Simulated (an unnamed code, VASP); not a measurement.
One calculation of TiAl, two programs

POSCAR

```
TiAl
1.0
    2.8672622327      0.0000000000      0.0000000000
   -1.4336311163      2.4831219328      0.0000000000
    0.0000000000      0.0000000000      4.6780830000
Ti Al
1 1
Direct
    0.0952843021      0.0697529503      0.0370247986
    0.3333333333      0.6666666667      0.5000000000
```

The input INCAR.step1:

```
PREC = Accurate ; ENCUT = 550
ISMEAR = 0 ; SIGMA = 0.15
LREAL = F ; LASPH = T
NELM = 120 ; NBANDS = 14
GGA = PE ; ALGO = Normal
EDIFF = 1E-5 ; LWAVE = T
LCHARG = F ; GGA_COMPAT = F
```

The input INCAR.step2:

```
PREC = Accurate ; ENCUT = 550
EDIFF = 1E-6 ; ISMEAR = 0
SIGMA = 0.15 ; LREAL = F
LASPH = T ; NELM = 120
ALGO = Normal ; ISIF = 2
LWAVE = F ; LCHARG = F
METAGGA = R2SCAN ; LMIXTAU = T
NBANDS = 14 ; ISTART = 1
GGA_COMPAT = F
```

The input KPOINTS:

```
Automatic mesh
0
Gamma
  18 18 10
```

Input for the unnamed code:

```yaml
crystal:
  lattice:
    - [2.8672622327, 0.0, 0.0]
    - [-1.4336311163, 2.4831219328, 0.0]
    - [0.0, 0.0, 4.678083]
  atoms:
    - { symbol: Ti, position: [0.0952843021, 0.0697529503, 0.0370247986] }
    - { symbol: Al, position: [0.3333333333, 0.6666666667, 0.5] }
basis:
  ecutwfc: 500
kpoints:
  mp_grid: { grid: [18, 18, 10] }
hamiltonian:
  xc: r2scan
scf:
  occupations: { method: gaussian, width: 0.15 }
output:
  forces: true
  stress: true
  eigenvalues: true
```

Change from the starting cell: all Ti atoms moved +0.300 Å, as atom 1 along Cartesian [1 1 1].

Alike in both runs: task single point; functional r2SCAN; k mesh 18 × 18 × 10; occupations gaussian, width 0.15 eV; no spin polarisation.

|  | VASP | unnamed code |
| --- | --- | --- |
| version | VASP 6.6.1 | unnamed code |
| potentials or method | VASP PAW PBE potentials, release 64 (Ti_sv, Al) | scalar-relativistic, plane waves, PAW |
| plane-wave cutoff (eV) | 550 | 500 |
| valence electrons in the cell | 15 | 15 |

The unnamed code gave:

| Property | Result |
| --- | --- |
| gap on the k mesh at the Fermi level (eV) | none |
| pressure (GPa) | 0.9 |
| traceless stress, the component that is largest in VASP (GPa) | -3.41 |
| rms of the force components (eV/Å) | 0.820 |

Problem. Estimate VASP's values.

Solution. gap on the k mesh at the Fermi level (eV): none; pressure (GPa): 1.0; traceless stress, the component that is largest in VASP (GPa): -3.41; rms of the force components (eV/Å): 0.826.

VASP's potentials were made for PBE, not for r2SCAN. Atom by atom the forces differ by 0.007 eV/Å (rms over components). A gap of «none» marks a metal or a gap that the smearing closes.

Cost of the runs:

|  | unnamed code | VASP |
| --- | --- | --- |
| wall time | 53 s | not given |
| run on | 1 thread | 1 core |
| processor | Intel Xeon 6975P-C (Granite Rapids) | AMD EPYC 7571 |
| launch command | `dft run input.yaml --threads 1 --pin off --max-ram 2560MiB --backend cpu --events-out ev --progress --plain --runs-dir out` | `mpirun -np 1 vasp_std > vasp.out` |

Each run was timed once on a shared host, so it is rough. A run may also have computed things that aren't shown. The unnamed code was a development build. These times show the scale of the cost.
